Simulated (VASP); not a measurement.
## W16S31 (a cell with a defect): single point with PBE

W16S31 (a cell with a defect):

```
W S
1.0
    -3.15800   -5.46982    0.00000
     9.47400   -5.46982    0.00000
     0.00000    1.82327   12.32667
W S
16 31
Direct
  0.00078 0.00048 0.00136
  0.50089 0.00049 0.00197
  0.25077 0.25052 0.00193
  0.36826 0.12212 0.50311
  0.75107 0.25054 0.00200
  0.88376 0.12214 0.50309
  0.50097 0.50067 0.00218
  0.62437 0.37300 0.49642
  0.00091 0.50064 0.00218
  0.12481 0.37169 0.49823
  0.75096 0.75076 0.00217
  0.87482 0.62547 0.49714
  0.25086 0.75073 0.00217
  0.37416 0.62550 0.49712
  0.12610 0.88226 0.50349
  0.62572 0.87812 0.50224
  0.59377 0.03140 0.37503
  0.33767 0.27312 0.37133
  0.46886 0.15666 0.87427
  0.84802 0.27314 0.37129
  0.96880 0.15681 0.87398
  0.59225 0.53112 0.36900
  0.71878 0.40679 0.87431
  0.09254 0.52944 0.37015
  0.21885 0.40677 0.87429
  0.84752 0.78968 0.37404
  0.96874 0.65661 0.87437
  0.33951 0.78969 0.37399
  0.46883 0.65664 0.87439
  0.21907 0.90645 0.87401
  0.71841 0.90642 0.87399
  0.15877 0.05379 0.63382
  0.65798 0.05636 0.62992
  0.40924 0.30112 0.62634
  0.53306 0.17789 0.12969
  0.90490 0.30113 0.62634
  0.03310 0.17722 0.12962
  0.65639 0.55130 0.62400
  0.78306 0.42774 0.12984
  0.15642 0.55171 0.62394
  0.28309 0.42774 0.12980
  0.91053 0.80170 0.62800
  0.03308 0.67817 0.13003
  0.40438 0.80170 0.62795
  0.53304 0.67820 0.13000
  0.28226 0.92859 0.12986
  0.78377 0.92856 0.12989
```

| Quantity | Value |
| --- | --- |
| Program | VASP 6.6.1 |
| Task | single point |
| Functional | PBE |
| Potentials or basis | VASP PAW PBE potentials, release 64 (W_sv, S) |
| Cutoff | 520 eV |
| k mesh | 2 × 1 × 1 |
| Occupations | gaussian, width 0.05 eV |
| Spin | collinear spin |
| Dipole correction | no |
| Further INCAR settings | LREAL = Auto; ALGO = Normal; EDIFF = 1e-07; NBANDS = 238 |

| Item | Value |
| --- | --- |
| Pressure | 2.5 GPa |
| Largest force | 0.017 eV/Å |
| Band gap on the k mesh | 0.64 eV |
| Net moment | 0.00 μB per cell |
| Valence electrons inside the program's atomic spheres | W 12.04, 12.03, 11.97, 12.00, 12.01 (each value once); S 3.72, 3.73, 3.71 (each value once) |

Forces on the atoms (eV/Å):
```
W    0.002  0.000  0.001
W    0.001  0.000 -0.001
W    0.000  0.001 -0.003
W   -0.004 -0.001  0.006
W    0.001  0.001 -0.002
W   -0.002 -0.001  0.003
W    0.002  0.000 -0.001
W   -0.002  0.004  0.003
W    0.002 -0.001 -0.001
W    0.008 -0.001  0.003
W    0.002  0.000  0.003
W   -0.001  0.000 -0.003
W    0.002  0.000  0.003
W   -0.002  0.002 -0.004
W    0.006 -0.004 -0.009
W    0.008 -0.006 -0.013
S   -0.007  0.001 -0.009
S   -0.006 -0.004  0.001
S    0.003 -0.001 -0.003
S   -0.005  0.002  0.005
S    0.003 -0.001 -0.002
S    0.000 -0.003 -0.004
S    0.000  0.000 -0.003
S    0.001  0.000 -0.002
S    0.000  0.000 -0.003
S   -0.005  0.015 -0.007
S   -0.002  0.001 -0.002
S   -0.013 -0.003 -0.005
S   -0.002  0.001 -0.002
S    0.003  0.000  0.000
S    0.000 -0.001  0.002
S    0.001  0.002  0.011
S    0.008 -0.003  0.001
S    0.005 -0.001  0.001
S   -0.001  0.000  0.003
S    0.002 -0.004 -0.003
S   -0.003  0.000  0.001
S    0.002  0.000  0.008
S   -0.001  0.001  0.001
S   -0.001  0.003  0.004
S   -0.001  0.000  0.002
S    0.002  0.003  0.002
S   -0.001  0.000  0.004
S    0.000 -0.003 -0.003
S    0.001 -0.001  0.005
S   -0.003  0.002  0.006
S   -0.004  0.001  0.006
```

Stress tensor (GPa, compression positive):
```
 2.41 -0.36  0.04
-0.36  1.99  0.07
 0.04  0.07  3.22
```

Levels at points of the mesh, in eV from the valence-band top:
Spin up:
```
           k point  band 203  band 204  band 205  band 206  band 207  band 208
(0.00, 0.00, 0.00)     -1.13     -0.72      0.00      0.68      0.91      1.44
(0.50, 0.00, 0.00)     -0.78     -0.75     -0.75      0.64      0.83      1.24
```
Spin down:
```csv
k point,band 203,band 204,band 205,band 206,band 207,band 208
"(0.00, 0.00, 0.00)",-1.13,-0.72,0.00,0.68,0.91,1.44
"(0.50, 0.00, 0.00)",-0.78,-0.75,-0.75,0.64,0.83,1.24
```

It took 5.2 min on 1 × NVIDIA H100 80GB with 1 thread of Intel(R) Xeon(R) Platinum 8481C CPU @ 2.70GHz (Sapphire Rapids) (shared host), peak memory 1.9 GiB.

Caveat: the k points lie up to 0.58 Å⁻¹ apart; spin-orbit coupling is left out, which moves the levels of the heavy elements.
